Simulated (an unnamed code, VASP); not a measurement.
One calculation of Cd2Hg3O5, two programs

```
Cd Hg O
1.0
     5.67227   -1.70612   -0.34720
     5.67227    1.70612   -0.34720
    -3.58591    0.00000    7.64442
Cd Hg O
2 3 5
Direct
  0.91386 0.28394 0.40247
  0.71606 0.08614 0.59753
  0.11213 0.48225 0.20244
  0.31512 0.68488 0.00000
  0.51775 0.88787 0.79756
  0.71970 0.08932 0.10749
  0.91068 0.28030 0.89251
  0.11419 0.48478 0.68727
  0.31530 0.68470 0.50000
  0.51522 0.88581 0.31273
```

Alike in both runs: functional PBE; k mesh 6 × 6 × 2; occupations gaussian, width 0.1 eV; no spin polarisation.

The unnamed code relaxed the structure, and its values are those at the end. VASP's run is a single point on that final structure, the one shown.

```csv
,VASP,unnamed code
version,VASP 6.6.1,unnamed code
potentials or method,"VASP PAW PBE potentials, release 64 (Cd, Hg, O)","scalar-relativistic, plane waves, PAW"
plane-wave cutoff (eV),600,420
valence electrons in the cell,90,130
```

```tsv
	VASP	unnamed code	unnamed code less VASP
gap on the k mesh at the Fermi level (eV)	none	none	-
pressure (GPa)	1.0	0.1	-0.92
rms of the force components (eV/Å)	0.006	0.005	-0.0010
```

A gap of «none» marks a metal or a gap that the smearing closes. VASP's potentials hold 90 valence electrons a cell and the unnamed code's 130, so a difference there can come from the potentials and not from the codes.

The k mesh is coarse, so the values compare programs but aren't converged. Neither program's run includes spin-orbit coupling.

Time and hardware:

|  | unnamed code | VASP |
| --- | --- | --- |
| wall time | 130 s | not given |
| run on | 4 threads | 1 core |
| processor | Intel Xeon at 2.5 GHz (Skylake/Cascade Lake) | virtual AMD Turin |
| launch command | `dft run input.yaml --threads 4 --pin off --max-ram 8192MiB --backend cpu --events-out ev --progress --plain --runs-dir out` | `mpirun -np 1 vasp_std > vasp.out` |

Each time is that of a single run on a shared host, so it is rough. The unnamed code's time covers its whole relaxation, of 9 steps. The unnamed code was a development build. These times show the scale of the cost.
